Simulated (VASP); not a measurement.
# HoHgF4 (Cmmm) in VASP: a series of runs

Runs on HoHgF4. Level: PBE. Tasks: relaxation of cell and atoms, single point.

Everything below comes from runs of VASP 6.6.1. Logs are shortened: lines on timing, memory, paths and dates and some standing lists are left out, and cuts for length are marked.

**1. The cell of the first run**

The structure is orthorhombic, space group Cmmm (No. 65). The conventional cell has a = 7.264 Å, b = 7.389 Å, c = 3.395 Å, α = 90.00°, β = 90.00°, γ = 90.00°. Ho (site symmetry mmm) has 6 F at 2.24 to 2.26 Å within 3.0 Å. Hg (site symmetry mmm) has 6 F at 2.20 to 2.21 Å within 2.9 Å. Within 2.9 Å of F (site symmetry 2mm) lie 2 Hg at 2.20 Å and 1 Ho at 2.24 Å and 1 F at 2.79 Å. F (site symmetry m2m) has 1 Hg at 2.21 Å and 2 Ho at 2.26 Å and 9 F at 2.98 to 3.18 Å within 3.2 Å.

The cell was generated, and may not be a known phase.

**2. Relaxation of cell and atoms, PBE**

Contents of INCAR:

```
PREC     = Accurate       # precision mode
ENCUT    = 600            # plane-wave cutoff, eV
EDIFF    = 1E-7           # SCF threshold, eV
ISMEAR   = 0              # smearing method
SIGMA    = 0.1            # smearing width, eV
LREAL    = F              # projectors in reciprocal space
LASPH    = T              # aspherical terms in the spheres
NELM     = 200            # most SCF steps
ALGO     = Normal         # electronic algorithm
ISIF     = 3              # what is computed and relaxed
LWAVE    = F              # write WAVECAR
LCHARG   = F              # write CHGCAR
GGA      = PE             # functional
IBRION   = 2              # ionic algorithm
NSW      = 90             # ionic steps
EDIFFG   = -0.04          # ionic threshold
GGA_COMPAT= F            
NELMIN   = 4            
LMAXMIX  = 6              # l up to which the mixer works
```

Contents of KPOINTS:

```
regular mesh
0
Gamma
  4 4 6
```

Contents of POSCAR:

```
HoHgF4
1.0
    3.6319158100     -3.6945809200      0.0000000000
    3.6319158100      3.6945809200      0.0000000000
    0.0000000000      0.0000000000      3.3949121800
Ho Hg F
1 1 4
Direct
    0.0000000000      0.0000000000      0.0000000000
    0.5000000000      0.5000000000      0.5000000000
    0.6918020200      0.6918020200      0.0000000000
    0.7984370000      0.2015630000      0.5000000000
    0.2015630000      0.7984370000      0.5000000000
    0.3081979800      0.3081979800      0.0000000000
```

Potentials or basis: VASP PAW PBE potentials, release 64 (Ho_3, Hg, F), 4f in core.

Command:

```sh
cat potpaw_PBE.64/Ho_3/POTCAR potpaw_PBE.64/Hg/POTCAR potpaw_PBE.64/F/POTCAR > POTCAR
mpirun -np 1 vasp_std > vasp.out
```

OUTCAR:

```text
PREC = Accurate
   ENCUT = 600
   EDIFF = 1E-7
   ISMEAR = 0
   LREAL = F
   LASPH = T
   NELM = 200
   ISIF = 3
   GGA = PE
   IBRION = 2
   NSW = 90
   EDIFFG = -0.04
   NELMIN = 4

 ion  position               nearest neighbor table
   1  0.000  0.000  0.000-   3 2.24   6 2.24   5 2.26   4 2.26   4 2.26   5 2.26
   2  0.500  0.500  0.500-   3 2.20   6 2.20   3 2.20   6 2.20   5 2.21   4 2.21
   3  0.692  0.692  0.000-   2 2.20   2 2.20   1 2.24
   4  0.798  0.202  0.500-   2 2.21   1 2.26   1 2.26
   5  0.202  0.798  0.500-   2 2.21   1 2.26   1 2.26
   6  0.308  0.308  0.000-   2 2.20   2 2.20   1 2.24

  LATTYP: Found a base centered orthorhombic cell.
 ALAT       =     7.2638316200
 B/A-ratio  =     1.0172540095
 C/A-ratio  =     0.4673720920

  Lattice vectors:

 A1 = (   3.6319158100,  -3.6945809200,   0.0000000000)
 A2 = (   3.6319158100,   3.6945809200,   0.0000000000)
 A3 = (   0.0000000000,   0.0000000000,   3.3949121800)

Analysis of symmetry for initial positions (statically):
=====================================================================
 Subroutine PRICEL returns:
 Original cell was already a primitive cell.

 Routine SETGRP: Setting up the symmetry group for a
 base centered orthorhombic supercell.

 Subroutine GETGRP returns: Found  8 space group operations
 (whereof  8 operations were pure point group operations)
 out of a pool of  8 trial point group operations.

The static configuration has the point symmetry D_2h.

Analysis of symmetry for dynamics (positions and initial velocities):
=====================================================================
 Subroutine PRICEL returns:
 Original cell was already a primitive cell.

 Routine SETGRP: Setting up the symmetry group for a
 base centered orthorhombic supercell.

 Subroutine GETGRP returns: Found  8 space group operations
 (whereof  8 operations were pure point group operations)
 out of a pool of  8 trial point group operations.

The dynamic configuration has the point symmetry D_2h.

 Subroutine INISYM returns: Found  8 space group operations
 (whereof  8 operations are pure point group operations),
 and found     1 'primitive' translations

----------------------------------------------------------------------------------------

                                     Primitive cell

  volume of cell :      91.1086

  direct lattice vectors                    reciprocal lattice vectors
     3.631915810 -3.694580920  0.000000000     0.137668389 -0.135333347  0.000000000
     3.631915810  3.694580920  0.000000000     0.137668389  0.135333347  0.000000000
     0.000000000  0.000000000  3.394912180     0.000000000  0.000000000  0.294558429

  length of vectors
     5.180805017  5.180805017  3.394912180     0.193048440  0.193048440  0.294558429

  position of ions in fractional coordinates (direct lattice)
     0.000000000  0.000000000  0.000000000
     0.500000000  0.500000000  0.500000000
     0.691802020  0.691802020  0.000000000
     0.798437000  0.201563000  0.500000000
     0.201563000  0.798437000  0.500000000
     0.308197980  0.308197980  0.000000000

  ion indices of the primitive-cell ions
   primitive index   ion index
                 1           1
                 2           2
                 3           3
                 4           4
                 5           5
                 6           6

----------------------------------------------------------------------------------------

 KPOINTS: regular mesh

Automatic generation of k-mesh.
 Grid dimensions read from file:
 generate k-points for:    4    4    6

 Generating k-lattice:

  Cartesian coordinates                     Fractional coordinates (reciprocal lattice)
     0.034417097 -0.033833337  0.000000000     0.250000000  0.000000000  0.000000000
     0.034417097  0.033833337  0.000000000     0.000000000  0.250000000  0.000000000
     0.000000000  0.000000000  0.049093072     0.000000000  0.000000000  0.166666667

  Length of vectors
     0.048262110  0.048262110  0.049093072

  Shift w.r.t. Gamma in fractional coordinates (k-lattice)
     0.000000000  0.000000000  0.000000000

 Subroutine IBZKPT returns following result:
 ===========================================

 Found     28 irreducible k-points:

 Following reciprocal coordinates:
            Coordinates               Weight
  0.000000  0.000000  0.000000      1.000000
  0.250000  0.000000  0.000000      4.000000
  0.500000  0.000000  0.000000      2.000000
  0.250000  0.250000  0.000000      2.000000
  0.500000  0.250000  0.000000      4.000000
 -0.250000  0.250000  0.000000      2.000000
[... 16 lines left out ...]
  0.250000  0.000000  0.500000      4.000000
  0.500000  0.000000  0.500000      2.000000
 [... further k-points ...]
   k-points           NKPTS =     28   k-points in BZ     NKDIM =     28   number of bands    NBANDS=     29
   number of dos      NEDOS =    301   number of ions     NIONS =      6
   total plane-waves  NPLWV =  49392
   dimension x,y,z NGX =    42 NGY =   42 NGZ =   28
   dimension x,y,z NGXF=    84 NGYF=   84 NGZF=   56
   ions per type =               1   1   4
   NGX,Y,Z   is equivalent  to a cutoff of  13.48, 13.48, 13.71 a.u.
   NGXF,Y,Z  is equivalent  to a cutoff of  26.95, 26.95, 27.42 a.u.
 SYSTEM =  unknown system
   PREC   = accura    normal or accurate (medium, high low for compatibility)
   ISTART =      0    job   : 0-new  1-cont  2-samecut
   ICHARG =      2    charge: 1-file 2-atom 10-const
   ISPIN  =      1    spin polarized calculation?
   LNONCOLLINEAR =      F non collinear calculations
   LSORBIT =      F    spin-orbit coupling
   LASPH  =      T    aspherical Exc in radial PAW
   ENCUT  =  600.0 eV  44.10 Ry    6.64 a.u.  10.35 10.35  6.78*2*pi/ulx,y,z
   NELM   =    200;   NELMIN=  4; NELMDL= -5     # of ELM steps
   EDIFF  = 0.1E-06   stopping-criterion for ELM
   LREAL  =      F    real-space projection
   EDIFFG = -.4E-01   stopping-criterion for IOM
   NSW    =     90    number of steps for IOM
   IBRION =      2    ionic relax: 0-MD 1-quasi-New 2-CG
   NFREE  =      1    steps in history (QN), initial steepest desc. (CG)
   ISIF   =      3    stress and relaxation
   ISYM   =      2    0-nonsym 1-usesym 2-fastsym
   POTIM  = 0.5000    time-step for ionic-motion
   TEBEG  =    0.0;   TEEND  =   0.0 temperature during run
   PSTRESS=    0.0 pullay stress
   NELECT =      49.0000    total number of electrons
   NUPDOWN=      -1.0000    fix difference up-down
   EMIN   =  10.00;   EMAX   =-10.00  energy-range for DOS
   EFERMI =   0.00;   METHOD = LEGACY
   ISMEAR =     0;   SIGMA  =   0.10  broadening in eV -4-tet -1-fermi 0-gaus
   EFERMI_NEDOS =   21; number of points for ismear=-14 and -15
   IALGO  =     38    algorithm
   IMIX   =      4    mixing-type and parameters
     AMIX     =   0.40;   BMIX     =  1.00
     AMIX_MAG =   1.60;   BMIX_MAG =  1.00
  volume/ion in A,a.u.               =      15.18       102.47
  Fermi-wavevector in a.u.,A,eV,Ry     =   1.331334  2.515856 24.115650  1.772450
  Thomas-Fermi vector in A             =   2.460353
   LORBIT       =      0    0 simple, 1 ext, 2 COOP (PROOUT), +10 PAW based schemes
   GGA     = PE    functional components
   LHFCALC =     F    Hartree Fock is set to
   AEXX    =    0.0000 exact exchange contribution
   IVDW    =     0    specifies the selected vdW correction
   LEPSILON=     F    determine dielectric tensor
   LRPA    =     F    only Hartree local field effects (RPA)
 conjugate gradient relaxation of ions
 non-spin polarized calculation
 Gauss-broadening in eV      SIGMA  =   0.10
  energy-cutoff  :      600.00
  volume of cell :       91.11
 maximum number of plane-waves:      3076
 NGX is ok and might be reduce to    42
   NGX = 21   NGY = 21   NGZ = 13

--------------------------------------- Ionic step        1  -------------------------------------------

 number of electron      48.9999962 magnetization

 Free energy of the ion-electron system (eV)
  ---------------------------------------------------
  ext. energy  EPLUGINS =         0.00000000
  ---------------------------------------------------
  free energy    TOTEN  =       -26.44781129 eV

  energy without entropy =      -26.44641623  energy(sigma->0) =      -26.44711376

------------------------ aborting loop because EDIFF is reached ----------------------------------------

  FORCE on cell =-STRESS in cart. coord.  units (eV):
  Direction    XX          YY          ZZ          XY          YZ          ZX
  --------------------------------------------------------------------------------------
  -------------------------------------------------------------------------------------
  Total        7.5759353     11.5858408     15.1793659      0.0000000      0.0000000      0.0000000
  in kB      133.2254949    203.7410979    266.9345060      0.0000000      0.0000000      0.0000000
  external PRESSURE =     201.3003663 kB  Pullay stress =       0.0000000 kB
[... 101 lines left out ...]
  FREE ENERGIE OF THE ION-ELECTRON SYSTEM (eV)
  ---------------------------------------------------
  free  energy   TOTEN  =       -28.9228601093 eV

  energy  without entropy=      -28.9223065822  energy(sigma->0) =      -28.92258335

 E-fermi :   0.2630     XC(G=0):  -8.5775

 val. band max:        0.0780105235   @ k =   0.5000   0.0000   0.1667
 cond. band min:       0.4330535583   @ k =   0.0000   0.0000   0.3333
 fundamental gap:      0.3550430349
 Fermi energy:         0.2629667189

 k-point     1 :       0.0000    0.0000    0.0000
  band No.  band energies     occupation
      1     -24.7509      2.00000
      2     -24.3206      2.00000
      3     -23.6088      2.00000
      4     -23.1990      2.00000
      5     -22.5993      2.00000
      6     -21.7090      2.00000
[... 757 lines left out ...]
     28       4.9152      0.00000
     29       5.3029      0.00000

 [... further k-points ...]

[... ionic steps 4 to 13 ...]

--------------------------------------- Ionic step       14  -------------------------------------------

 number of electron      48.9999957 magnetization

------------------------ aborting loop because EDIFF is reached ----------------------------------------

  FORCE on cell =-STRESS in cart. coord.  units (eV):
  Direction    XX          YY          ZZ          XY          YZ          ZX
  --------------------------------------------------------------------------------------
  -------------------------------------------------------------------------------------
  Total       -0.1382499     -0.0191669     -0.0277491      0.0000000      0.0000000      0.0000000
  in kB       -1.8564341     -0.2573747     -0.3726176      0.0000000      0.0000000      0.0000000
  external PRESSURE =      -0.8288088 kB  Pullay stress =       0.0000000 kB
[... 65 lines left out ...]
  energy  without entropy=      -29.4863626748  energy(sigma->0) =      -29.48639228

--------------------------------------- Ionic step       16  -------------------------------------------

 number of electron      48.9999965 magnetization

 Free energy of the ion-electron system (eV)
  ---------------------------------------------------
  ext. energy  EPLUGINS =         0.00000000
  ---------------------------------------------------
  free energy    TOTEN  =       -29.48660567 eV

  energy without entropy =      -29.48654339  energy(sigma->0) =      -29.48657453

 E-fermi :  -0.3096     XC(G=0):  -8.3398

 val. band max:       -0.5184086699   @ k =   0.5000   0.0000   0.1667
 cond. band min:      -0.1088087242   @ k =   0.0000   0.0000   0.3333
 fundamental gap:      0.4095999457
 Fermi energy:        -0.3095521222

 k-point     1 :       0.0000    0.0000    0.0000
  band No.  band energies     occupation
      1     -24.9872      2.00000
      2     -24.5684      2.00000
      3     -23.7347      2.00000
      4     -23.3944      2.00000
      5     -22.8061      2.00000
      6     -21.8655      2.00000
[... 757 lines left out ...]
     28       4.8513      0.00000
     29       4.8693      0.00000

 [... further k-points ...]
[... 5 lines left out ...]
  --------------------------------------------------------------------------------------
  -------------------------------------------------------------------------------------
  Total        0.0073123     -0.0231606     -0.0489986      0.0000000      0.0000000      0.0000000
  in kB        0.0981887     -0.3109973     -0.6579469      0.0000000      0.0000000      0.0000000
  external PRESSURE =      -0.2902518 kB  Pullay stress =       0.0000000 kB
[... 21 lines left out ...]
  FREE ENERGIE OF THE ION-ELECTRON SYSTEM (eV)
  ---------------------------------------------------
  free  energy   TOTEN  =       -29.4866056650 eV

  energy  without entropy=      -29.4865433864  energy(sigma->0) =      -29.48657453

 reached required accuracy - stopping structural energy minimisation
```

Run time: 7.2 min. Hardware: 1 thread of Intel Xeon 6975P-C (Granite Rapids), shared host; peak memory 0.29 GiB.

Results:

| Property | Result |
| --- | --- |
| Free energy | -29.4866 eV |
| Relaxed volume | 19.89 Å³/atom |
| Relaxed cell | a = 5.835 Å, b = 5.835 Å, c = 3.507 Å, α = 90.00°, β = 90.00°, γ = 92.30° |
| Space group after relaxing (to 0.1 Å) | Cmmm (No. 65) |
| Energy gained by relaxing | 506.5 meV/atom |
| Ionic steps | 16 |
| Pressure after relaxing | 0.0 GPa |
| Largest force after relaxing | 0.017 eV/Å |
| Band gap on the k mesh | zero (an odd number of electrons rules out a gap without spin polarisation) |

Forces in eV/Å, atoms in the order of the input:
```
Ho   0.000  0.000  0.000
Hg   0.000  0.000  0.000
F    0.017  0.000  0.000
F    0.000 -0.005  0.000
F    0.000  0.005  0.000
F   -0.017  0.000  0.000
```

Step by step:
```csv
step,energy change (eV),largest force (eV/Å),pressure (GPa),volume (Å³)
1,0.0000,3.9246,20.13,91.11
2,-2.4759,1.5454,-4.17,118.56
3,-2.4750,1.5916,-3.75,117.30
4,-2.8491,0.5872,0.83,112.67
5,-2.8692,0.3737,2.45,111.44
6,-2.9672,0.4041,1.57,114.24
7,-2.9684,0.3368,1.59,113.98
8,-3.0066,0.2877,-0.38,117.64
9,-3.0086,0.3098,-0.94,118.74
10,-3.0316,0.1079,-0.28,118.95
11,-3.0325,0.1127,-0.11,118.99
12,-3.0382,0.0207,0.23,118.77
13,-3.0382,0.0218,0.23,118.77
14,-3.0386,0.0574,-0.08,119.32
15,-3.0386,0.0498,-0.02,119.20
16,-3.0388,0.0170,-0.03,119.32
```

Final structure:
```xyz
6
Lattice="4.0427 -4.2080 0.0000 4.0427 4.2080 0.0000 0.0000 0.0000 3.5069" Properties=species:S:1:pos:R:3 pbc="T T T"
Ho    8.0853    0.0000    0.0000
Hg    4.0427    0.0000    1.7535
F     5.9369    0.0000    0.0000
F     4.0427   -2.8617    1.7535
F     4.0427    2.8617    1.7535
F     2.1484    0.0000    0.0000
```

Caveat: the volume moved by over 15 % at a fixed basis, so the end points are rough; spin-orbit coupling is left out, which moves the levels of the heavy elements; the 4f electrons are frozen in the core, so they carry no moment and show no levels; an odd number of electrons without spin polarisation forces a metal; a magnetic or distorted state may lie lower; the run has no spin polarisation. With open d or f shells a metallic result of PBE can be an artefact of self-interaction; +U or a hybrid may open a gap.

(Continued in part 2 of 2.)

The gap in the log of VASP goes by the Fermi energy; the results here count the filled bands.